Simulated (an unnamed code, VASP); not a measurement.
**AgI in VASP and in the unnamed code**

POSCAR

```
AgI
1.0
    4.4183281557      0.0000000000      0.0000000000
   -2.2091640778      3.8263844251      0.0000000000
    0.0000000000      0.0000000000      7.2193318539
Ag I
2 2
Direct
    0.3333333333      0.6666666667      0.0002889657
    0.6666666667      0.3333333333      0.5002889657
    0.3333333333      0.6666666667      0.3747110343
    0.6666666667      0.3333333333      0.8747110343
```

Contents of INCAR.step1:

```
SYSTEM = AgI
  PREC = Accurate
  ENCUT = 400
  EDIFF = 1E-5
  ISMEAR = 0
  SIGMA = 0.01
  LREAL = .FALSE.
  LASPH = .TRUE.
  NELM = 120
  ALGO = Normal
  ISIF = 2
  LWAVE = .TRUE.
  NBANDS = 26
  GGA = PE
  GGA_COMPAT = .FALSE.
```

INCAR.step2

```
SYSTEM = AgI
  PREC = Accurate
  ENCUT = 400
  EDIFF = 1E-6
  ISMEAR = 0
  SIGMA = 0.01
  LREAL = .FALSE.
  LASPH = .TRUE.
  NELM = 120
  ALGO = Normal
  ISIF = 2
  LWAVE = .FALSE.
  LCHARG = .TRUE.
  GGA = PE
  LHFCALC = .TRUE.
  HFSCREEN = 0.2079
  PRECFOCK = Normal
  LELF = .TRUE.
  LVHAR = .TRUE.
  NBANDS = 26
  ISTART = 1
  GGA_COMPAT = .FALSE.
```

Contents of KPOINTS:

```
Automatic mesh
0
G
  6 6 2
  0 0 0
```

Input for the unnamed code:

```yaml
crystal:
  lattice:
    - [4.4183281557, 0.0, 0.0]
    - [-2.2091640778, 3.8263844251, 0.0]
    - [0.0, 0.0, 7.2193318539]
  atoms:
    - { symbol: Ag, position: [0.3333333333, 0.6666666667, 0.0002889657] }
    - { symbol: Ag, position: [0.6666666667, 0.3333333333, 0.5002889657] }
    - { symbol: I, position: [0.3333333333, 0.6666666667, 0.3747110343] }
    - { symbol: I, position: [0.6666666667, 0.3333333333, 0.8747110343] }
kpoints:
  mp_grid: { grid: [6, 6, 2] }
  band_path:
    path:
      - [0.0, 0.0, 0.0]
      - [0.5, 0.0, 0.0]
      - [0.3333333333, 0.3333333333, 0.0]
      - [0.0, 0.0, 0.5]
      - [0.5, 0.0, 0.5]
      - [0.3333333333, 0.3333333333, 0.5]
    npoints: 1
hamiltonian:
  xc: hse06
scf:
  occupations: { method: fixed }
  n_extra_bands: 5
output:
  forces: true
  stress: true
  eigenvalues: true
  write_density: true
  write_potential: true
  elf: true
  volumetric_format: npy
```

Change from the starting cell: hydrostatic strain -5.0%.

Alike in both runs: task single point; functional HSE06; k mesh 6 × 6 × 2; no spin polarisation.

|  | VASP | unnamed code |
| --- | --- | --- |
| version | VASP 6.6.1 | unnamed code |
| potentials or method | VASP PAW PBE potentials, release 64 (Ag, I) | plane waves, PAW |
| plane-wave cutoff (eV) | 400 | 420 |
| occupations | gaussian, width 0.01 eV | fixed |
| valence electrons in the cell | 36 | 72 |

```csv
,VASP,unnamed code,unnamed code less VASP
gap on the k mesh at the Fermi level (eV),2.49,2.52,+0.030
pressure (GPa),6.8,7.0,+0.28
"traceless stress, the component that is largest in VASP (GPa)",0.14,0.15,+0.005
rms of the force components (eV/Å),0.004,0.005,+0.0003
```

Atom by atom the forces differ by 0.000 eV/Å (rms over components). VASP's potentials hold 36 valence electrons a cell and the unnamed code's 72, so a difference there can come from the potentials and not from the codes. The unnamed code's warnings: stress exchange threshold loose, stress scf threshold loose.

The k mesh is coarse, so the values compare programs but aren't converged. Spin-orbit coupling is off throughout.

How long it took:

|  | VASP | unnamed code |
| --- | --- | --- |
| wall time | not given | 158 s |
| run on | 1 core | 4 threads |
| processor | Intel Xeon Platinum 8259CL (Skylake/Cascade Lake) | Intel Xeon at 2.5 GHz (Skylake/Cascade Lake) |
| launch command | `mpirun -np 1 vasp_std > vasp.out` | `dft run input.yaml --threads 4 --pin off --max-ram 4608MiB --backend cpu --events-out ev --progress --plain --runs-dir out` |

Each time is that of a single run on a host shared with other jobs, which can slow it. A run may also have computed things that aren't shown. The unnamed code was a development build.
